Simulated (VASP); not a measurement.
**FeO: single point with PBE**

FeO:

```
Fe O
1.0
     0.00000    2.15540    2.15540
     2.15540    0.00000    2.15540
     2.15540    2.15540    0.00000
Fe O
1 1
Direct
  0.00000 0.00000 0.00000
  0.50000 0.50000 0.50000
```

| Quantity | Value |
| --- | --- |
| Program | VASP 6.6.1 |
| Task | single point |
| Functional | PBE |
| Potentials or basis | VASP PAW PBE potentials, release 64 (Fe_sv, O) |
| Cutoff | 700 eV |
| k mesh | 11 × 11 × 11 |
| Occupations | fermi-dirac, width 0.05 eV |
| Spin | no spin polarisation |
| Dipole correction | no |
| Further INCAR settings | ALGO = Normal; EDIFF = 1e-06; NBANDS = 18 |

```json
{
  "Pressure": "-26.7 GPa",
  "Band gap on the k mesh": "zero (bands 11 and 12 overlap by 0.82 eV)"
}
```

Levels at points of the mesh, in eV from the Fermi level:
```csv
k point,band 7,band 8,band 9,band 10,band 11,band 12,band 13,band 14,band 15,band 16
"(0.00, 0.00, 0.00)",-3.68,-3.68,-1.28,-1.28,-1.28,-0.79,-0.79,0.95,16.04,18.16
```

Run time: 16 s on 1 thread of Intel(R) Xeon(R) 6975P-C (Granite Rapids) (shared host), peak memory 0.17 GiB.

Caveat: the cell stands under tension; the run has no spin polarisation; semilocal functionals often make such compounds metallic where correlation or magnetic order opens a gap, which also shifts bond lengths. With open d or f shells a metallic result of PBE can be an artefact of self-interaction; +U or a hybrid may open a gap.
